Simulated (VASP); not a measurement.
# Pr2SbSe2: single point with PBE

Pr2SbSe2:

```xyz
5
Lattice="0.0000 3.4705 6.4194 3.4618 0.0000 6.4194 3.4618 3.4705 0.0000" Properties=species:S:1:pos:R:3 pbc="T T T"
Pr    1.7309    1.7353    3.2097
Pr    5.1927    5.2058    9.6292
Sb    0.0000    0.0000    0.0000
Se    3.4618    3.4705    7.8387
Se    3.4618    3.4705    5.0002
```

The cell was generated, and may not be a known phase.

```yaml
Program: VASP 6.6.1
Task: single point
Functional: PBE
Potentials_or_basis: VASP PAW PBE potentials, release 64 (Pr, Sb, Se)
Cutoff: 520 eV
k_mesh: 4 × 4 × 4
Occupations: gaussian, width 0.1 eV
Spin: no spin polarisation
```

| Property | Result |
| --- | --- |
| Pressure | -4.5 GPa |
| Largest force | 1.924 eV/Å |
| Band gap on the k mesh | zero (an odd number of electrons rules out a gap without spin polarisation) |

Forces on the atoms (eV/Å):
```
Pr   0.000  0.000  0.000
Pr   0.000  0.000  0.000
Sb   0.000  0.000  0.000
Se   0.000  0.000  1.924
Se   0.000  0.000 -1.924
```

Stress tensor (GPa, compression positive):
```
-1.69  0.00  0.00
 0.00 -1.72  0.00
 0.00  0.00 -9.95
```

Levels at points of the mesh, in eV from the Fermi level:
```csv
k point,band 17,band 18,band 19,band 20,band 21,band 22,band 23,band 24,band 25,band 26
"(0.00, 0.00, 0.00)",-2.00,-0.56,-0.42,-0.17,-0.02,0.10,0.10,0.12,0.13,0.19
"(0.50, 0.00, 0.00)",-1.49,-0.83,-0.73,-0.40,0.01,0.04,0.04,0.06,0.09,0.11
"(0.50, 0.50, 0.00)",-2.58,-1.58,-0.55,-0.15,-0.03,0.10,0.10,0.16,0.17,0.18
"(0.50, 0.00, 0.50)",-1.74,-0.84,-0.44,-0.14,-0.05,0.07,0.08,0.10,0.12,0.13
"(0.00, 0.50, 0.50)",-1.74,-0.84,-0.43,-0.15,-0.05,0.07,0.08,0.10,0.12,0.13
```

Wall time 10 min on 1 thread of Oxide Virtual Turin-like Processor (shared host), peak memory 0.35 GiB.

Caveat: the stress differs along the axes, from -10 to -2 GPa; spin-orbit coupling is left out, which moves the levels of the heavy elements; an odd number of electrons without spin polarisation forces a metal; a magnetic or distorted state may lie lower; the run has no spin polarisation; semilocal functionals describe open f shells poorly, which spoils levels, moments and volumes. With open d or f shells a metallic result of PBE can be an artefact of self-interaction; +U or a hybrid may open a gap.
